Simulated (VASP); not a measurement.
Ti2H, 6 atoms in the cell. The structure is orthorhombic, space group Amm2 (No. 38). Conventional cell: a = 4.387 Å, b = 7.027 Å, c = 4.601 Å, α = 90.00°, β = 90.00°, γ = 90.00°. Within 1.9 Å of Ti (site symmetry 1) lie 1 H at 1.42 Å. H (site symmetry m) has 1 H at 1.31 Å and 2 Ti at 1.42 Å within 1.8 Å. The cell was built from a structure type or drawn by symmetry, and may not be a known phase.

```yaml
Program: VASP 6.6.1
Task: relaxation of cell and atoms
Functional: PBE
Potentials_or_basis: VASP PAW PBE potentials, release 64 (Ti_sv, H)
Cutoff: 500 eV
k_mesh: 4 × 4 × 4
Occupations: gaussian, width 0.1 eV
Spin: no spin polarisation
Dipole_correction: no
Further_INCAR_settings: ALGO = Normal; EDIFF = 1e-07; IBRION = 2; EDIFFG = -0.04; NSW = 90; ISIF = 3
```

Potentials or basis: VASP PAW PBE potentials, release 64 (Ti_sv, H).

Launch:

```console
$ cat potpaw_PBE.64/Ti_sv/POTCAR potpaw_PBE.64/H/POTCAR > POTCAR
$ mpirun -np 1 vasp_std > vasp.out
```

Hardware: 1 thread of Intel(R) Xeon(R) Platinum 8124M CPU @ 3.00GHz (Skylake/Cascade Lake), on a shared host.

**Question.** Estimate the wall time of this run.

**Answer.** It took 16 min on 1 thread of Intel(R) Xeon(R) Platinum 8124M CPU @ 3.00GHz (Skylake/Cascade Lake), on a shared host, peak memory 0.21 GiB. Counts: scf iterations 428, k points 21, ion steps 37.
